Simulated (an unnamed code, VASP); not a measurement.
Two plane-wave programs on GaP

Contents of INCAR:

```
ALGO = Normal
EDIFF = 1E-7
ENCUT = 520
GGA = CA
ISIF = 2
ISMEAR = 0
LASPH = True
LCHARG = False
LREAL = False
LWAVE = False
NBANDS = 16
NELM = 60
PREC = Accurate
SIGMA = 0.01
```

KPOINTS

```
k-points
0
Gamma
  6 6 6
```

Contents of POSCAR:

```
GaP
1.0
    0.0000000000      2.7252500000      2.7252500000
    2.7252500000      0.0000000000      2.7252500000
    2.7252500000      2.7252500000      0.0000000000
Ga P
1 1
Direct
    0.0000000000      0.0000000000      0.0000000000
    0.2536693881      0.2463306119      0.2463306119
```

Input for the unnamed code:

```yaml
crystal:
  lattice:
    - [0.0, 2.72525, 2.72525]
    - [2.72525, 0.0, 2.72525]
    - [2.72525, 2.72525, 0.0]
  atoms:
    - { symbol: Ga, position: [0.0, 0.0, 0.0] }
    - { symbol: P, position: [0.2536693881295294, 0.2463306118704706, 0.2463306118704706] }
basis:
  ecutwfc: 550.0
kpoints:
  mp_grid:
    grid: [6, 6, 6]
hamiltonian:
  xc: lda
scf:
  convergence:
    dr2_threshold: 1.0e-10
  occupations:
    method: fixed
output:
  forces: true
```

Alike in both runs: task single point; functional LDA; k mesh 6 × 6 × 6; no spin polarisation.

```csv
,VASP,unnamed code
version,VASP 6.6.1,unnamed code
potentials or method,"VASP PAW LDA potentials, release 64 (Ga_d, P), cutoff 520 eV","plane waves, PAW"
occupations,"gaussian, width 0.01 eV",fixed
valence electrons in the cell,18,18
```

```csv
,VASP,unnamed code,unnamed code less VASP
rms of the force components (eV/Å),0.112,0.112,0.0000
```

LDA's correlation is that of Perdew and Zunger in VASP and of Perdew and Wang (1992) in the unnamed code. Atom by atom the forces differ by 0.000 eV/Å (rms over components).
